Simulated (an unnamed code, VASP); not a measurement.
# Zr5Cl in VASP and in the unnamed code

```
Zr Cl
1.0
     3.25267    0.00000    0.00000
    -1.62633    2.81689    0.00000
     0.00000    0.00000   14.34657
Zr Cl
5 1
Direct
  0.33333 0.66667 0.14242
  0.00000 0.00000 0.32054
  0.33333 0.66667 0.85758
  0.00000 0.00000 0.67946
  0.33333 0.66667 0.50000
  0.00000 0.00000 0.00000
```

Alike in both runs: functional PBE; k mesh 12 × 12 × 2; occupations gaussian, width 0.1 eV; no spin polarisation.

The unnamed code relaxed the structure, and its values are those at the end. VASP's run is a single point on that final structure, the one shown.

```csv
,VASP,unnamed code
version,VASP 6.6.1,unnamed code
potentials or method,"VASP PAW PBE potentials, release 64 (Zr_sv, Cl)","scalar-relativistic, plane waves, PAW"
plane-wave cutoff (eV),520,420
valence electrons in the cell,67,67
```

```tsv
	VASP	unnamed code	unnamed code less VASP
gap on the k mesh at the Fermi level (eV)	none	none	-
pressure (GPa)	0.0	0.0	-0.01
rms of the force components (eV/Å)	0.008	0.000	-0.0080
```

A gap of «none» marks a metal or a gap that the smearing closes.

How long it took:

|  | VASP | unnamed code |
| --- | --- | --- |
| wall time | not given | 32 s |
| run on | 1 core | 3 threads |
| processor | virtual AMD Turin | Intel Xeon at 2.5 GHz (Skylake/Cascade Lake) |
| launch command | `mpirun -np 1 vasp_std > vasp.out` | `dft run input.yaml --threads 3 --pin off --max-ram 7680MiB --backend cpu --events-out ev --progress --plain --runs-dir out` |

Each run was timed once on a host shared with other jobs, which can slow it. The unnamed code's time covers its whole relaxation, of 3 steps. The unnamed code was a development build.
